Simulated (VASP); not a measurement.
Crystal: BeS.

```
Be S
1.0
     0.00000    2.43431    2.49176
     2.43431    0.00000    2.49176
     2.43431    2.43431    0.00000
Be S
1 1
Direct
  0.00000 0.00000 0.00000
  0.25000 0.25000 0.25000
```

This cell differs from its parent crystal: uniaxial z strain +2.4%.

Base run:

* Program: VASP 6.6.1
* Functional: r2SCAN
* Potentials or basis: VASP PAW PBE potentials, release 64 (Be, S)
* Cutoff: 520 eV
* k mesh: 10 × 10 × 10
* Occupations: gaussian, width 0.01 eV
* Spin: no spin polarisation

Its results: band gap on the k mesh 3.55 eV (least direct gap 6.22 eV); pressure -1.9 GPa.

**Question.** The run is repeated on the same cell with these changes: functional from r2SCAN to HSE06; k mesh from 10 × 10 × 10 to 6 × 6 × 6. What comes out?

**Answer.** Band gap on the k mesh 4.03 eV (least direct gap 6.71 eV); pressure -3.2 GPa.

Several settings changed at once.

Caveats: the PAW data sets were made with another functional, which shifts forces and pressure a little; the cell stands under tension (at least some runs).

A k mesh can miss the band edges.

Wall time of the runs with 2 atoms in the input: r2SCAN single point, 2.6 min; HSE06 single point, 14 min. They ran on one MPI rank of Intel Xeon Platinum 8488C (Sapphire Rapids). Launch command: `mpirun -np 1 vasp_std > vasp.out`. Each time covers all that its run computed. The hosts were shared, so the times are rough.
